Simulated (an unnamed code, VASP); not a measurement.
**Two plane-wave programs on TiB2**

The input INCAR:

```
PREC = Accurate
ENCUT = 520
EDIFF = 1E-6
ISMEAR = 0
SIGMA = 0.1
LREAL = False
LASPH = True
NELM = 100
ALGO = Normal
ISIF = 2
LWAVE = False
LCHARG = True
GGA = PE
LELF = True
LVHAR = True
NBANDS = 27
```

KPOINTS

```
regular mesh
0
Gamma
  4 4 6
```

POSCAR

```
TiB2
1.0
    4.2328455250      0.0000000000      0.0000000000
    0.0000000000      4.3617302445      0.0000000000
    0.0000000000      0.0000000000      2.8490306418
Ti B
2 4
Direct
    0.5000000000      0.5000000000      0.5000000000
    0.0000000000      0.0000000000      0.0000000000
    0.2250000000      0.8250000000      0.5000000000
    0.7250000000      0.6750000000      0.0000000000
    0.7750000000      0.1750000000      0.5000000000
    0.2750000000      0.3250000000      0.0000000000
```

Input for the unnamed code:

```yaml
crystal:
  lattice:
    - [4.232845525, 0.0, 0.0]
    - [0.0, 4.3617302445, 0.0]
    - [0.0, 0.0, 2.8490306418]
  atoms:
    - { symbol: Ti, position: [0.5, 0.5, 0.5] }
    - { symbol: Ti, position: [0.0, 0.0, 0.0] }
    - { symbol: B, position: [0.225, 0.825, 0.5] }
    - { symbol: B, position: [0.725, 0.675, 0.0] }
    - { symbol: B, position: [0.775, 0.175, 0.5] }
    - { symbol: B, position: [0.275, 0.325, 0.0] }
basis:
  ecutwfc: 420
kpoints:
  mp_grid: { grid: [4, 4, 6] }
hamiltonian:
  xc: pbe
scf:
  occupations: { method: gaussian, width: 0.1 }
  lower_state_search: "off"
output:
  forces: true
  stress: true
  eigenvalues: true
```

Alike in both runs: task single point; functional PBE; k mesh 4 × 4 × 6; occupations gaussian, width 0.1 eV; no spin polarisation.

|  | VASP | unnamed code |
| --- | --- | --- |
| version | VASP 6.6.1 | unnamed code |
| potentials or method | VASP PAW PBE potentials, release 64 (Ti_sv, B) | scalar-relativistic, plane waves, PAW |
| plane-wave cutoff (eV) | 520 | 420 |
| valence electrons in the cell | 36 | 36 |

VASP gave:

| Quantity | Value |
| --- | --- |
| gap on the k mesh at the Fermi level (eV) | none |
| rms of the force components (eV/Å) | 0.619 |

**Question.** Estimate the unnamed code's values.

**Answer.** gap on the k mesh at the Fermi level (eV): none; rms of the force components (eV/Å): 0.628.

Atom by atom the forces differ by 0.009 eV/Å (rms over components). A gap of «none» marks a metal or a gap that the smearing closes.

The k mesh is coarse, so the values compare programs but aren't converged.

Run times:

- unnamed code: 1.3 s of wall time on 1 thread of an Intel Xeon 6975P-C (Granite Rapids), started by `dft run input.yaml --threads 1 --pin off --max-ram 2560MiB --backend cpu --events-out ev --progress --plain --runs-dir out`.

Each run was timed once on a shared host, so it is rough. A run may also have computed things that aren't shown. The unnamed code was a development build.
